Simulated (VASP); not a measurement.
A run of VASP 6.6.1 is set up as follows.

File INCAR:

```
SYSTEM = GaN
ALGO = Normal
EDIFF = 1E-7
EDIFFG = -0.005
ENCUT = 600
GGA = PE
GGA_COMPAT = .False.
IBRION = 2
ISIF = 3
ISMEAR = 0
IVDW = 12
LASPH = .True.
LCHARG = .False.
LREAL = .False.
LWAVE = .False.
NELM = 120
NELMIN = 4
NSW = 70
PREC = Accurate
SIGMA = 0.02
```

The input KPOINTS:

```
k-points
0
Gamma
  10 10 10
  0 0 0
```

File POSCAR:

```
GaN
1.0
    0.0000000000      2.2742384940      2.2742384940
    2.2742384940      0.0000000000      2.2742384940
    2.2742384940      2.2742384940      0.0000000000
Ga N
1 1
Direct
    0.0000000000      0.0000000000      0.0000000000
    0.7500000000      0.7500000000      0.7500000000
```

Potentials or basis: VASP PAW PBE potentials, release 64 (Ga_d, N).

Command:

```sh
$ cat potpaw_PBE.64/Ga_d/POTCAR potpaw_PBE.64/N/POTCAR > POTCAR
$ mpirun -np 1 vasp_std > vasp.out
```

(1) Predict the relaxed volume.

(2) Predict the space group after relaxing (to 0.1 Å).

(3) Estimate the band gap on the k mesh.

(4) Estimate the dispersion energy per atom.

## Answers

(1) 11.52 Å³/atom.

(2) F-43m (No. 216).

(3) 1.68 eV.

(4) -0.252 eV.

Run time: the PBE+D3(BJ) cell relaxation behind this (2 atoms in its input) needed 68 s of wall time on one MPI rank of Intel Xeon (Emerald Rapids). The host was shared with other jobs.
